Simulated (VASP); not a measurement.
# Ge2Sb2Te5 (C2/m) in VASP: single point with PBE+D3(BJ)

Aim: the single point of Ge2Sb2Te5 with PBE+D3(BJ).

Program: VASP 6.6.1. These are calculated values, not measurements. Logs are shortened: lines on timing, memory, paths and dates and some standing lists are left out, and cuts for length are marked.

## Step 1: The cell of the first run

The typed cell holds 9 atoms: a = 4.203 Å, b = 4.203 Å, c = 18.148 Å, α = 96.66°, β = 83.34°, γ = 119.99°.

## Step 2: Single point, PBE+D3(BJ)

Contents of INCAR:

```
PREC = Accurate ; ENCUT = 520
EDIFF = 1E-7 ; ISMEAR = 0
SIGMA = 0.03 ; LREAL = F
LASPH = T ; NELM = 80
ALGO = Normal ; ISIF = 2
LWAVE = F ; LCHARG = F
GGA = PE ; IVDW = 12
NBANDS = 44 ; ISYM = 0
KPAR = 4
```

Contents of KPOINTS:

```
Automatic mesh
0
Gamma
  10 10 2
```

Contents of POSCAR:

```
Ge2Sb2Te5
1.0
    4.2032963409      0.0005239405      0.0004318857
   -2.1011944246      3.6404233811     -0.0004318857
    2.1032600315     -1.2143177453     17.9849773097
Te Sb Ge
5 2 2
Direct
    0.0000000000      0.0000000000      0.0000000000
    0.5973041872      0.4026958128      0.2078240874
    0.1952615805      0.8047384195      0.4140452953
    0.8047384195      0.1952615805      0.5859547047
    0.4026958128      0.5973041872      0.7921759126
    0.2962917099      0.7037082901      0.1110322698
    0.7037082901      0.2962917099      0.8889677302
    0.8888835352      0.1111164648      0.3333812391
    0.1111164648      0.8888835352      0.6666187609
```

Potentials or basis: VASP PAW PBE potentials, release 64 (Te, Sb, Ge_d).

On the command line:

```bash
$ cat potpaw_PBE.64/Te/POTCAR potpaw_PBE.64/Sb/POTCAR potpaw_PBE.64/Ge_d/POTCAR > POTCAR
$ mpirun -np 4 vasp_std > vasp.out
```

OUTCAR:

```text
PREC = Accurate
   ENCUT = 520
   EDIFF = 1E-7
   ISMEAR = 0
   LREAL = F
   LASPH = T
   NELM = 80
   ISIF = 2
   GGA = PE
   IVDW = 12
   ISYM = 0
 IVDW          = 12

 ion  position               nearest neighbor table
   1  0.000  0.000  0.000-   6 3.14   7 3.14   6 3.14   7 3.14   7 3.14   6 3.14
   2  0.597  0.403  0.208-   6 2.99   6 2.99   6 2.99
   3  0.195  0.805  0.414-   8 2.83   8 2.83   8 2.83
   4  0.805  0.195  0.586-   9 2.83   9 2.83   9 2.83
   5  0.403  0.597  0.792-   7 2.99   7 2.99   7 2.99
   6  0.296  0.704  0.111-   2 2.99   2 2.99   2 2.99   1 3.14   1 3.14   1 3.14
   7  0.704  0.296  0.889-   5 2.99   5 2.99   5 2.99   1 3.14   1 3.14   1 3.14
   8  0.889  0.111  0.333-   3 2.83   3 2.83   3 2.83
   9  0.111  0.889  0.667-   4 2.83   4 2.83   4 2.83

IMPORTANT INFORMATION: All symmetrisations will be switched off!
NOSYMM: (Re-)initialisation of all symmetry stuff for point group C_1.

----------------------------------------------------------------------------------------

                                     Primitive cell

  volume of cell :     275.2175

  direct lattice vectors                    reciprocal lattice vectors
     4.203296341  0.000523941  0.000431886     0.237893308  0.137306030 -0.018549834
    -2.101194425  3.640423381 -0.000431886    -0.000036144  0.274674663  0.018549834
     2.103260032 -1.214317745 17.984977310    -0.000005714  0.000003299  0.055602852

  length of vectors
     4.203296396  4.203296396 18.148214215     0.275300324  0.275300324  0.055602852

  position of ions in fractional coordinates (direct lattice)
     0.000000000  0.000000000  0.000000000
     0.597304187  0.402695813  0.207824087
     0.195261581  0.804738419  0.414045295
     0.804738419  0.195261581  0.585954705
     0.402695813  0.597304187  0.792175913
     0.296291710  0.703708290  0.111032270
     0.703708290  0.296291710  0.888967730
     0.888883535  0.111116465  0.333381239
     0.111116465  0.888883535  0.666618761

  ion indices of the primitive-cell ions
   primitive index   ion index
                 1           1
                 2           2
                 3           3
                 4           4
                 5           5
                 6           6
                 7           7
                 8           8
                 9           9

----------------------------------------------------------------------------------------

 KPOINTS: Automatic mesh

Automatic generation of k-mesh.
 Grid dimensions read from file:
 generate k-points for:   10   10    2

 Generating k-lattice:

  Cartesian coordinates                     Fractional coordinates (reciprocal lattice)
     0.023789331  0.013730603 -0.001854983     0.100000000 -0.000000000  0.000000000
    -0.000003614  0.027467466  0.001854983     0.000000000  0.100000000 -0.000000000
    -0.000002857  0.000001649  0.027801426     0.000000000 -0.000000000  0.500000000

  Length of vectors
     0.027530032  0.027530032  0.027801426

  Shift w.r.t. Gamma in fractional coordinates (k-lattice)
     0.000000000  0.000000000  0.000000000

 Subroutine IBZKPT returns following result:
 ===========================================

 Found    104 irreducible k-points:

 Following reciprocal coordinates:
            Coordinates               Weight
  0.000000  0.000000  0.000000      1.000000
  0.100000  0.000000 -0.000000      2.000000
 -0.000000  0.100000 -0.000000      2.000000
  0.200000  0.000000 -0.000000      2.000000
 -0.000000  0.200000 -0.000000      2.000000
  0.300000  0.000000 -0.000000      2.000000
[... 16 lines left out ...]
 -0.300000  0.100000  0.000000      2.000000
  0.100000 -0.300000  0.000000      2.000000
 [... further k-points ...]
   k-points           NKPTS =    104   k-points in BZ     NKDIM =    104   number of bands    NBANDS=     44
   number of dos      NEDOS =    301   number of ions     NIONS =      9
   total plane-waves  NPLWV = 143360
   dimension x,y,z NGX =    32 NGY =   32 NGZ =  140
   dimension x,y,z NGXF=    64 NGYF=   64 NGZF=  280
   ions per type =               5   2   2
   NGX,Y,Z   is equivalent  to a cutoff of  12.66, 12.66, 12.82 a.u.
   NGXF,Y,Z  is equivalent  to a cutoff of  25.31, 25.31, 25.65 a.u.
 SYSTEM =  unknown system
   PREC   = accura    normal or accurate (medium, high low for compatibility)
   ISTART =      0    job   : 0-new  1-cont  2-samecut
   ICHARG =      2    charge: 1-file 2-atom 10-const
   ISPIN  =      1    spin polarized calculation?
   LNONCOLLINEAR =      F non collinear calculations
   LSORBIT =      F    spin-orbit coupling
   LASPH  =      T    aspherical Exc in radial PAW
   ENCUT  =  520.0 eV  38.22 Ry    6.18 a.u.   7.82  7.82 33.74*2*pi/ulx,y,z
   NELM   =     80;   NELMIN=  2; NELMDL= -5     # of ELM steps
   EDIFF  = 0.1E-06   stopping-criterion for ELM
   LREAL  =      F    real-space projection
   EDIFFG = 0.1E-05   stopping-criterion for IOM
   NSW    =      0    number of steps for IOM
   IBRION =     -1    ionic relax: 0-MD 1-quasi-New 2-CG
   NFREE  =      0    steps in history (QN), initial steepest desc. (CG)
   ISIF   =      2    stress and relaxation
   ISYM   =      0    0-nonsym 1-usesym 2-fastsym
   POTIM  = 0.5000    time-step for ionic-motion
   TEBEG  =    0.0;   TEEND  =   0.0 temperature during run
   PSTRESS=    0.0 pullay stress
   NELECT =      68.0000    total number of electrons
   NUPDOWN=      -1.0000    fix difference up-down
   EMIN   =  10.00;   EMAX   =-10.00  energy-range for DOS
   EFERMI =   0.00;   METHOD = LEGACY
   ISMEAR =     0;   SIGMA  =   0.03  broadening in eV -4-tet -1-fermi 0-gaus
   EFERMI_NEDOS =   21; number of points for ismear=-14 and -15
   IALGO  =     38    algorithm
   IMIX   =      4    mixing-type and parameters
     AMIX     =   0.40;   BMIX     =  1.00
     AMIX_MAG =   1.60;   BMIX_MAG =  1.00
  volume/ion in A,a.u.               =      30.58       206.36
  Fermi-wavevector in a.u.,A,eV,Ry     =   1.027273  1.941264 14.358083  1.055289
  Thomas-Fermi vector in A             =   2.161209
   LORBIT       =      0    0 simple, 1 ext, 2 COOP (PROOUT), +10 PAW based schemes
   GGA     = PE    functional components
   LHFCALC =     F    Hartree Fock is set to
   AEXX    =    0.0000 exact exchange contribution
   IVDW    =    12    specifies the selected vdW correction
   LEPSILON=     F    determine dielectric tensor
   LRPA    =     F    only Hartree local field effects (RPA)
 non-spin polarized calculation
 Gauss-broadening in eV      SIGMA  =   0.03
  energy-cutoff  :      520.00
  volume of cell :      275.22
 maximum number of plane-waves:      7444
   NGX = 15   NGY = 15   NGZ = 67

 number of electron      67.9999997 magnetization

 Free energy of the ion-electron system (eV)
  ---------------------------------------------------
  ext. energy  EPLUGINS =         0.00000000
  ---------------------------------------------------
  free energy    TOTEN  =       -33.77299217 eV

  energy without entropy =      -33.77259196  energy(sigma->0) =      -33.77279206

 E-fermi :   6.3935     XC(G=0):  -9.3534

 val. band max:        6.3727998739   @ k =  -0.0000   0.1000   0.5000
 cond. band min:       6.4086429334   @ k =   0.5000   0.5000  -0.0000
 fundamental gap:      0.0358430595
 Fermi energy:         6.3935407953

 k-point     1 :       0.0000    0.0000    0.0000
  band No.  band energies     occupation
      1     -18.5724      2.00000
      2     -18.5724      2.00000
      3     -18.5724      2.00000
      4     -18.5723      2.00000
      5     -18.5586      2.00000
      6     -18.5586      2.00000
[... 36 lines left out ...]
     43       8.3489      0.00000
     44       8.3736      0.00000

 k-point     2 :       0.1000    0.0000   -0.0000
  band No.  band energies     occupation
      1     -18.5726      2.00000
      2     -18.5725      2.00000
      3     -18.5721      2.00000
      4     -18.5721      2.00000
      5     -18.5588      2.00000
      6     -18.5587      2.00000
[... 36 lines left out ...]
     43       8.5102      0.00000
     44       8.7180      0.00000

 k-point     3 :      -0.0000    0.1000   -0.0000
  band No.  band energies     occupation
      1     -18.5726      2.00000
      2     -18.5725      2.00000
      3     -18.5721      2.00000
      4     -18.5721      2.00000
      5     -18.5588      2.00000
      6     -18.5587      2.00000
[... 36 lines left out ...]
     43       8.5102      0.00000
     44       8.7277      0.00000

 k-point     4 :       0.2000    0.0000   -0.0000
  band No.  band energies     occupation
      1     -18.5730      2.00000
      2     -18.5730      2.00000
      3     -18.5714      2.00000
      4     -18.5713      2.00000
      5     -18.5592      2.00000
      6     -18.5592      2.00000
[... 882 lines left out ...]
     43       9.2304      0.00000
     44       9.7332      0.00000

 k-point    23 :      -0.3000    0.1000    0.0000
  band No.  band energies     occupation
      1     -18.5733      2.00000
      2     -18.5732      2.00000
      3     -18.5709      2.00000
      4     -18.5709      2.00000
      5     -18.5595      2.00000
      6     -18.5594      2.00000
[... 36 lines left out ...]
     43       9.1819      0.00000
     44       9.5409      0.00000

 k-point    24 :       0.1000   -0.3000    0.0000
  band No.  band energies     occupation
      1     -18.5733      2.00000
      2     -18.5732      2.00000
      3     -18.5709      2.00000
      4     -18.5709      2.00000
      5     -18.5595      2.00000
      6     -18.5594      2.00000
[... 36 lines left out ...]
     43       9.1819      0.00000
     44       9.5412      0.00000

 [... further k-points ...]

------------------------ aborting loop because EDIFF is reached ----------------------------------------

 Edisp (eV)   -3.81124

 E8    (eV) :    -1.7507

  FORCE on cell =-STRESS in cart. coord.  units (eV):
  Direction    XX          YY          ZZ          XY          YZ          ZX
  --------------------------------------------------------------------------------------
  -------------------------------------------------------------------------------------
  Total       0.00235     0.00848     0.01397     0.00530     0.00171    -0.00296
  in kB       0.01369     0.04936     0.08130     0.03085     0.00995    -0.01726
  external pressure =        0.05 kB  Pullay stress =        0.00 kB

 VOLUME and BASIS-vectors are now :
 -----------------------------------------------------------------------------
  energy-cutoff  :      520.00
  volume of cell :      275.22
      direct lattice vectors                 reciprocal lattice vectors
     4.203296341  0.000523941  0.000431886     0.237893308  0.137306030 -0.018549834
    -2.101194425  3.640423381 -0.000431886    -0.000036144  0.274674663  0.018549834
     2.103260032 -1.214317745 17.984977310    -0.000005714  0.000003299  0.055602852

 POSITION                                       TOTAL-FORCE (eV/Angst)
 -----------------------------------------------------------------------------------
      0.00000      0.00000      0.00000        -0.000000      0.000000     -0.000009
      2.10161      1.21393      3.73780         0.000259     -0.000149      0.018800
      0.00068      2.42691      7.44633        -0.000136      0.000078      0.017197
      4.20469     -0.00028     10.53865         0.000136     -0.000078     -0.017187
      2.10375      1.21270     14.24718        -0.000259      0.000149     -0.018800
      0.00030      2.42712      1.99674         0.000168     -0.000097     -0.022532
      4.20506     -0.00049     15.98824        -0.000167      0.000096      0.022543
      4.20395      0.00015      5.99619        -0.000082      0.000048     -0.018275
      0.00141      2.42648     11.98879         0.000082     -0.000048      0.018262
 -----------------------------------------------------------------------------------
    total drift:                               -0.000000      0.000001     -0.000010

  FREE ENERGIE OF THE ION-ELECTRON SYSTEM (eV)
  ---------------------------------------------------
  free  energy   TOTEN  =       -37.5842282742 eV

  energy  without entropy=      -37.5838280561  energy(sigma->0) =      -37.58402817
```

Wall time 14 min (4 MPI ranks of AMD EPYC 7R43 (Zen 3), shared host); peak memory 1.1 GiB.

Results:

| Quantity | Value |
| --- | --- |
| Free energy | -37.5842 eV |
| Pressure | 0.0 GPa |
| Largest force | 0.023 eV/Å |
| Band gap on the k mesh | 0.04 eV (least direct gap 0.15 eV) |
| Dispersion energy per atom | -0.423 eV |

Forces on the atoms (eV/Å):
```
Te   0.000  0.000  0.000
Te   0.000  0.000  0.019
Te   0.000  0.000  0.017
Te   0.000  0.000 -0.017
Te   0.000  0.000 -0.019
Sb   0.000  0.000 -0.023
Sb   0.000  0.000  0.023
Ge   0.000  0.000 -0.018
Ge   0.000  0.000  0.018
```

Caveat: spin-orbit coupling is left out, which moves the levels of the heavy elements.
